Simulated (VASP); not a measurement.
# CdS (P6_3mc) in VASP: single point with HSE06

Aim: the single point of CdS with HSE06.

Program: VASP 6.6.1. These are calculated values, not measurements. Logs are shortened: lines on timing, memory, paths and dates and some standing lists are left out, and cuts for length are marked.

## Step 1: The cell of the first run

It takes space group P6_3mc (No. 186, hexagonal). The conventional cell has a = 4.290 Å, b = 4.290 Å, c = 6.969 Å, α = 90.00°, β = 90.00°, γ = 120.00°. Cd (site symmetry 3m) has 4 S at 2.62 to 2.63 Å within 3.5 Å. S (site symmetry 3m) has 4 Cd at 2.62 to 2.63 Å within 3.5 Å.

## Step 2: Single point, HSE06 (strain +3.0%)

File POSCAR:

```
CdS
1.0
    4.2895393212      0.0000000000      0.0000000000
   -2.1447696606      3.7148500227      0.0000000000
    0.0000000000      0.0000000000      6.9689908047
Cd S
2 2
Direct
    0.3333333333      0.6666666667     -0.0009631164
    0.6666666667      0.3333333333      0.4990368836
    0.3333333333      0.6666666667      0.3759631164
    0.6666666667      0.3333333333      0.8759631164
```

File INCAR.step1:

```
  ALGO = Normal
  EDIFF = 1E-5
  ENCUT = 520
  GGA = PE
  ISIF = 2
  ISMEAR = 0
  KPAR = 4
  LASPH = T
  LCHARG = F
  LREAL = F
  LWAVE = T
  NBANDS = 26
  NELM = 100
  PREC = Accurate
  SIGMA = 0.01
```

File INCAR.step2:

```
  ALGO = Normal
  EDIFF = 1E-6
  ENCUT = 520
  GGA = PE
  HFSCREEN = 0.2079
  ISIF = 2
  ISMEAR = 0
  ISTART = 1
  KPAR = 4
  LASPH = T
  LCHARG = F
  LHFCALC = T
  LREAL = F
  LWAVE = F
  NBANDS = 26
  NELM = 100
  PREC = Accurate
  PRECFOCK = Normal
  SIGMA = 0.01
```

File KPOINTS:

```
k-points
0
Gamma
  6 6 4
```

Potentials or basis: VASP PAW PBE potentials, release 64 (Cd, S).

The run is started by

```
$ cat potpaw_PBE.64/Cd/POTCAR potpaw_PBE.64/S/POTCAR > POTCAR
$ cp INCAR.step1 INCAR
$ mpirun -np 4 vasp_std > vasp.out
$ cp INCAR.step2 INCAR
$ mpirun -np 4 vasp_std > vasp.out
```

OUTCAR:

```text
EDIFF = 1E-6
   ENCUT = 520
   GGA = PE
   HFSCREEN = 0.2079
   ISIF = 2
   ISMEAR = 0
   ISTART = 1
   LASPH = T
   LHFCALC = T
   LREAL = F
   NELM = 100
   PREC = Accurate
   PRECFOCK = Normal

 ion  position               nearest neighbor table
   1  0.333  0.667  0.999-   4 2.62   4 2.62   4 2.62   3 2.63
   2  0.667  0.333  0.499-   3 2.62   3 2.62   3 2.62   4 2.63
   3  0.333  0.667  0.376-   2 2.62   2 2.62   2 2.62   1 2.63
   4  0.667  0.333  0.876-   1 2.62   1 2.62   1 2.62   2 2.63

  LATTYP: Found a hexagonal cell.
 ALAT       =     4.2895393212
 C/A-ratio  =     1.6246478428

  Lattice vectors:

 A1 = (   4.2895393212,   0.0000000000,   0.0000000000)
 A2 = (  -2.1447696606,   3.7148500227,   0.0000000000)
 A3 = (   0.0000000000,   0.0000000000,   6.9689908047)

Analysis of symmetry for initial positions (statically):
=====================================================================
 Subroutine PRICEL returns:
 Original cell was already a primitive cell.

 Routine SETGRP: Setting up the symmetry group for a
 hexagonal supercell.

 Subroutine GETGRP returns: Found 12 space group operations
 (whereof  6 operations were pure point group operations)
 out of a pool of 24 trial point group operations.

The static configuration has the point symmetry C_3v.
 The point group associated with its full space group is C_6v.

Analysis of symmetry for dynamics (positions and initial velocities):
=====================================================================
 Subroutine PRICEL returns:
 Original cell was already a primitive cell.

 Routine SETGRP: Setting up the symmetry group for a
 hexagonal supercell.

 Subroutine GETGRP returns: Found 12 space group operations
 (whereof  6 operations were pure point group operations)
 out of a pool of 24 trial point group operations.

The dynamic configuration has the point symmetry C_3v.
 The point group associated with its full space group is C_6v.

 Subroutine INISYM returns: Found 12 space group operations
 (whereof  6 operations are pure point group operations),
 and found     1 'primitive' translations

----------------------------------------------------------------------------------------

                                     Primitive cell

  volume of cell :     111.0508

  direct lattice vectors                    reciprocal lattice vectors
     4.289539321  0.000000000  0.000000000     0.233125267  0.134594936  0.000000000
    -2.144769661  3.714850023  0.000000000     0.000000000  0.269189871  0.000000000
     0.000000000  0.000000000  6.968990805     0.000000000  0.000000000  0.143492799

  length of vectors
     4.289539321  4.289539321  6.968990805     0.269189871  0.269189871  0.143492799

  position of ions in fractional coordinates (direct lattice)
     0.333333333  0.666666667  0.999036884
     0.666666667  0.333333333  0.499036884
     0.333333333  0.666666667  0.375963116
     0.666666667  0.333333333  0.875963116

  ion indices of the primitive-cell ions
   primitive index   ion index
                 1           1
                 2           2
                 3           3
                 4           4

----------------------------------------------------------------------------------------

 KPOINTS: k-points

Automatic generation of k-mesh.
 Grid dimensions read from file:
 generate k-points for:    6    6    4

 Generating k-lattice:

  Cartesian coordinates                     Fractional coordinates (reciprocal lattice)
     0.038854211  0.022432489  0.000000000     0.166666667 -0.000000000  0.000000000
     0.000000000  0.044864979  0.000000000     0.000000000  0.166666667  0.000000000
     0.000000000  0.000000000  0.035873200     0.000000000  0.000000000  0.250000000

  Length of vectors
     0.044864979  0.044864979  0.035873200

  Shift w.r.t. Gamma in fractional coordinates (k-lattice)
     0.000000000  0.000000000  0.000000000

 Subroutine IBZKPT returns following result:
 ===========================================

 Found     21 irreducible k-points:

 Following reciprocal coordinates:
            Coordinates               Weight
  0.000000  0.000000  0.000000      1.000000
  0.166667  0.000000  0.000000      6.000000
  0.333333 -0.000000  0.000000      6.000000
  0.500000  0.000000  0.000000      3.000000
  0.166667  0.166667  0.000000      6.000000
  0.333333  0.166667  0.000000     12.000000
[... 13 lines left out ...]
  0.333333  0.166667  0.500000     12.000000
  0.333333  0.333333  0.500000      2.000000
   k-points           NKPTS =     21   k-points in BZ     NKDIM =    144   number of bands    NBANDS=     26
   number of dos      NEDOS =    301   number of ions     NIONS =      4
   total plane-waves  NPLWV =  55296
   dimension x,y,z NGX =    32 NGY =   32 NGZ =   54
   dimension x,y,z NGXF=    64 NGYF=   64 NGZF=  108
   ions per type =               2   2
   NGX,Y,Z   is equivalent  to a cutoff of  12.40, 12.40, 12.88 a.u.
   NGXF,Y,Z  is equivalent  to a cutoff of  24.80, 24.80, 25.76 a.u.
 SYSTEM =  unknown system
   PREC   = accura    normal or accurate (medium, high low for compatibility)
   ISTART =      1    job   : 0-new  1-cont  2-samecut
   ICHARG =      0    charge: 1-file 2-atom 10-const
   ISPIN  =      1    spin polarized calculation?
   LNONCOLLINEAR =      F non collinear calculations
   LSORBIT =      F    spin-orbit coupling
   LASPH  =      T    aspherical Exc in radial PAW
   ENCUT  =  520.0 eV  38.22 Ry    6.18 a.u.   7.98  7.98 12.96*2*pi/ulx,y,z
   NELM   =    100;   NELMIN=  2; NELMDL=  0     # of ELM steps
   EDIFF  = 0.1E-05   stopping-criterion for ELM
   LREAL  =      F    real-space projection
   EDIFFG = 0.1E-04   stopping-criterion for IOM
   NSW    =      0    number of steps for IOM
   IBRION =     -1    ionic relax: 0-MD 1-quasi-New 2-CG
   NFREE  =      0    steps in history (QN), initial steepest desc. (CG)
   ISIF   =      2    stress and relaxation
   ISYM   =      3    0-nonsym 1-usesym 2-fastsym
   POTIM  = 0.5000    time-step for ionic-motion
   TEBEG  =    0.0;   TEEND  =   0.0 temperature during run
   PSTRESS=    0.0 pullay stress
   NELECT =      36.0000    total number of electrons
   NUPDOWN=      -1.0000    fix difference up-down
   EMIN   =  10.00;   EMAX   =-10.00  energy-range for DOS
   EFERMI =   0.00;   METHOD = LEGACY
   ISMEAR =     0;   SIGMA  =   0.01  broadening in eV -4-tet -1-fermi 0-gaus
   EFERMI_NEDOS =   21; number of points for ismear=-14 and -15
   IALGO  =     38    algorithm
   IMIX   =      1    mixing-type and parameters
     AMIX     =   0.40;   BMIX     =  1.00
     AMIX_MAG =   1.60;   BMIX_MAG =  1.00
  volume/ion in A,a.u.               =      27.76       187.35
  Fermi-wavevector in a.u.,A,eV,Ry     =   1.124609  2.125204 17.207919  1.264746
  Thomas-Fermi vector in A             =   2.261282
   LORBIT       =      0    0 simple, 1 ext, 2 COOP (PROOUT), +10 PAW based schemes
   GGA     = PE    functional components
   LHFCALC =     T    Hartree Fock is set to
   PRECFOCK=normal    Normal, Fast or Accurate (Low or Medium for compatibility)
   ENCUT4O =  -1.0   cutoff for four orbital integrals eV
   NKREDX  =     1    reduce k-point grid by
   NKREDY  =     1    reduce k-point grid by
   NKREDZ  =     1    reduce k-point grid by
   AEXX    =    0.2500 exact exchange contribution
   HFSCREEN=    0.2079 screening length (either q_TF or 0.3 A-1)
   HFSCREENC=   0.2079 screening length for correlation (either q_TF or 0.3 A-1)
   ENCUTFOCK=  -1.0 apply spherical cutoff to Coloumb kernel
   IVDW    =     0    specifies the selected vdW correction
   LEPSILON=     F    determine dielectric tensor
   LRPA    =     F    only Hartree local field effects (RPA)
 non-spin polarized calculation
 Gauss-broadening in eV      SIGMA  =   0.01
  energy-cutoff  :      520.00
  volume of cell :      111.05
 maximum number of plane-waves:      3012
 NGX is ok and might be reduce to    32

 number of electron      35.9999996 magnetization

 Free energy of the ion-electron system (eV)
  ---------------------------------------------------
  ext. energy  EPLUGINS =         0.00000000
  ---------------------------------------------------
  free energy    TOTEN  =       -15.14218024 eV

  energy without entropy =      -15.14218024  energy(sigma->0) =      -15.14218024

 E-fermi :  -0.1338     XC(G=0):  -7.1835

 val. band max:       -0.2116211678   @ k =   0.0000   0.0000   0.0000
 cond. band min:       1.7336199695   @ k =   0.0000   0.0000   0.0000
 fundamental gap:      1.9452411373
 Fermi energy:        -0.1337594421

 k-point     1 :       0.0000    0.0000    0.0000
  band No.  band energies     occupation
      1     -13.1193      2.00000
      2     -12.7646      2.00000
      3      -8.7603      2.00000
      4      -8.7550      2.00000
      5      -8.7550      2.00000
      6      -8.6929      2.00000
[... 18 lines left out ...]
     25       8.4552      0.00000
     26       8.4552      0.00000

 k-point     2 :       0.1667    0.0000    0.0000
  band No.  band energies     occupation
      1     -13.0402      2.00000
      2     -12.7314      2.00000
      3      -8.7366      2.00000
      4      -8.7275      2.00000
      5      -8.6808      2.00000
      6      -8.6547      2.00000
[... 18 lines left out ...]
     25       8.3194      0.00000
     26       8.9953      0.00000

 k-point     3 :       0.3333   -0.0000    0.0000
  band No.  band energies     occupation
      1     -12.8715      2.00000
      2     -12.6762      2.00000
      3      -8.6945      2.00000
      4      -8.6845      2.00000
      5      -8.5831      2.00000
      6      -8.5800      2.00000
[... 18 lines left out ...]
     25       9.0944      0.00000
     26       9.5546      0.00000

 k-point     4 :       0.5000    0.0000    0.0000
  band No.  band energies     occupation
      1     -12.7732      2.00000
      2     -12.6634      2.00000
      3      -8.6793      2.00000
      4      -8.6705      2.00000
      5      -8.5453      2.00000
      6      -8.5292      2.00000
[... 18 lines left out ...]
     25       9.2005      0.00000
     26      10.7110      0.00000

 k-point     5 :       0.1667    0.1667    0.0000
  band No.  band energies     occupation
      1     -12.9159      2.00000
      2     -12.6880      2.00000
      3      -8.6998      2.00000
      4      -8.6953      2.00000
      5      -8.6107      2.00000
      6      -8.6050      2.00000
[... 18 lines left out ...]
     25       8.8190      0.00000
     26       9.4415      0.00000

 k-point     6 :       0.3333    0.1667    0.0000
  band No.  band energies     occupation
      1     -12.7742      2.00000
      2     -12.6639      2.00000
      3      -8.6881      2.00000
      4      -8.6514      2.00000
      5      -8.5591      2.00000
      6      -8.5498      2.00000
[... 340 lines left out ...]
 k-point    18 :       0.5000    0.0000    0.5000
  band No.  band energies     occupation
      1     -12.7101      2.00000
      2     -12.7101      2.00000
      3      -8.6505      2.00000
      4      -8.6505      2.00000
      5      -8.6041      2.00000
      6      -8.6041      2.00000
[... 18 lines left out ...]
     25       9.2413      0.00000
     26       9.2413      0.00000

 k-point    19 :       0.1667    0.1667    0.5000
  band No.  band energies     occupation
      1     -12.7945      2.00000
      2     -12.7945      2.00000
      3      -8.6632      2.00000
      4      -8.6632      2.00000
      5      -8.6425      2.00000
      6      -8.6425      2.00000
[... 18 lines left out ...]
     25       8.8324      0.00000
     26       8.8324      0.00000

 k-point    20 :       0.3333    0.1667    0.5000
  band No.  band energies     occupation
      1     -12.7108      2.00000
      2     -12.7108      2.00000
      3      -8.6371      2.00000
      4      -8.6371      2.00000
      5      -8.6103      2.00000
      6      -8.6103      2.00000
[... 18 lines left out ...]
     25       9.2639      0.00000
     26       9.2639      0.00000

 k-point    21 :       0.3333    0.3333    0.5000
  band No.  band energies     occupation
      1     -12.6840      2.00000
      2     -12.6840      2.00000
      3      -8.6184      2.00000
      4      -8.6184      2.00000
      5      -8.6079      2.00000
      6      -8.6079      2.00000
[... 18 lines left out ...]
     25      10.1471      0.00000
     26      10.1536      0.00000

------------------------ aborting loop because EDIFF is reached ----------------------------------------

  FORCE on cell =-STRESS in cart. coord.  units (eV):
  Direction    XX          YY          ZZ          XY          YZ          ZX
  --------------------------------------------------------------------------------------
  -------------------------------------------------------------------------------------
  Total       -2.7640817     -2.7640817     -2.7489678      0.0000000     -0.0000000      0.0000000
  in kB      -39.8785752    -39.8785752    -39.6605208      0.0000000     -0.0000000      0.0000000
  external PRESSURE =     -39.8058904 kB  Pullay stress =       0.0000000 kB

 VOLUME and BASIS-vectors are now :
 -----------------------------------------------------------------------------
  energy-cutoff  :      520.00
  volume of cell :      111.05
      direct lattice vectors                 reciprocal lattice vectors
     4.289539321  0.000000000  0.000000000     0.233125267  0.134594936  0.000000000
    -2.144769661  3.714850023  0.000000000     0.000000000  0.269189871  0.000000000
     0.000000000  0.000000000  6.968990805     0.000000000  0.000000000  0.143492799

 POSITION                                       TOTAL-FORCE (eV/Angst)
 -----------------------------------------------------------------------------------
     -0.00000      2.47657      6.96228        -0.000000      0.000000     -0.004084
      2.14477      1.23828      3.47778         0.000000      0.000000     -0.004084
     -0.00000      2.47657      2.62008         0.000000     -0.000000      0.004084
      2.14477      1.23828      6.10458        -0.000000      0.000000      0.004084
 -----------------------------------------------------------------------------------
    total drift:                               -0.000000     -0.000006      0.000290

  FREE ENERGIE OF THE ION-ELECTRON SYSTEM (eV)
  ---------------------------------------------------
  free  energy   TOTEN  =       -15.1421802435 eV

  energy  without entropy=      -15.1421802435  energy(sigma->0) =      -15.14218024
```

Run time: 47 min. Hardware: 4 MPI ranks of AMD EPYC 9R14 (Zen 4), shared host; peak memory 0.38 GiB.

What came out:

```yaml
Free_energy: -15.1422 eV
Pressure: -4.0 GPa
Largest_force: 0.004 eV/Å
Band_gap_on_the_k_mesh: 1.95 eV
```

Forces in eV/Å, atoms in the order of the input:
```
Cd   0.000  0.000 -0.004
Cd   0.000  0.000 -0.004
S    0.000  0.000  0.004
S    0.000  0.000  0.004
```

Levels at points of the mesh, in eV from the valence-band top:
```
           k point  band 15  band 16  band 17  band 18  band 19  band 20  band 21  band 22
(0.00, 0.00, 0.00)    -0.67    -0.02     0.00     0.00     1.95     3.68     7.59     7.59
(0.50, 0.00, 0.00)    -2.34    -1.64    -1.11    -0.66     4.56     4.86     6.10     7.24
(0.00, 0.00, 0.50)    -0.34    -0.34    -0.34    -0.34     3.63     3.63     7.16     7.16
(0.50, 0.00, 0.50)    -1.18    -1.18    -1.16    -1.16     4.41     4.41     6.37     6.37
```

Caveat: the cell differs from its parent crystal (strain +3.0%); the cell stands under tension; the PAW data sets were made with another functional, which shifts forces and pressure a little.
